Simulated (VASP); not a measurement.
Crystal: Cs2NaP.

```
Cs Na P
1.0
     6.25972    0.00000    0.00000
     0.00000    6.25972    0.00000
     0.00000    0.00000    4.43123
Cs Na P
2 1 1
Direct
  0.00000 0.50000 0.00000
  0.50000 0.00000 0.00000
  0.50000 0.50000 0.00000
  0.00000 0.00000 0.00000
```

The cell was generated, and may not be a known phase.

| Quantity | Value |
| --- | --- |
| Program | VASP 6.6.1 |
| Task | relaxation of cell and atoms |
| Functional | PBE |
| Potentials or basis | VASP PAW PBE potentials, release 64 (Cs_sv, Na_pv, P) |
| Cutoff | 600 eV |
| k mesh | 4 × 4 × 4 |
| Occupations | gaussian, width 0.1 eV |
| Spin | no spin polarisation |

At the start: pressure 3.9 GPa; volume 43.41 Å³/atom.

Q: How do energy, volume and symmetry change on relaxing?

A: Over 11 steps the energy falls by 243.4 meV/atom and the volume is 51.42 Å³/atom (+18.4 %); space group P4/mmm (No. 123, to 0.1 Å) before and after.

Step by step:
```
step  energy change (eV)  largest force (eV/Å)  pressure (GPa)  volume (Å³)
   1              0.0000                0.0000            3.93       173.63
   2             -0.7510                0.0000            0.95       201.22
   3             -0.8859                0.0000            0.13       216.55
   4             -0.8469                0.0000           -0.81       248.46
   5             -0.9107                0.0000           -0.34       229.34
   6             -0.9111                0.0000           -0.30       227.78
   7             -0.9108                0.0000           -0.26       226.64
   8             -0.9262                0.0000           -0.23       223.17
   9             -0.9617                0.0000           -0.12       212.74
  10             -0.9474                0.0000            0.43       191.94
  11             -0.9734                0.0000            0.00       205.67
```

Final structure:
```cif
data_structure
_symmetry_space_group_name_H-M 'P 1'
_symmetry_Int_Tables_number 1
_cell_length_a 7.2431
_cell_length_b 7.2431
_cell_length_c 3.9203
_cell_angle_alpha 90.000
_cell_angle_beta 90.000
_cell_angle_gamma 90.000
_cell_volume 205.67
loop_
_atom_site_label
_atom_site_type_symbol
_atom_site_fract_x
_atom_site_fract_y
_atom_site_fract_z
_atom_site_occupancy
Cs1 Cs 0.00000 0.50000 0.00000 1
Cs2 Cs 0.50000 0.00000 0.00000 1
Na1 Na 0.50000 0.50000 0.00000 1
P1 P 0.00000 0.00000 0.00000 1
```

Caveat: the volume moved by over 15 % at a fixed basis, so the end points are rough.

The PBE cell relaxation behind this (4 atoms in its input) needed 5 min of wall time on one MPI rank of AMD EPYC 9R45 (Zen 5). Command: `mpirun -np 1 vasp_std > vasp.out`. The host was shared, so the time is rough.
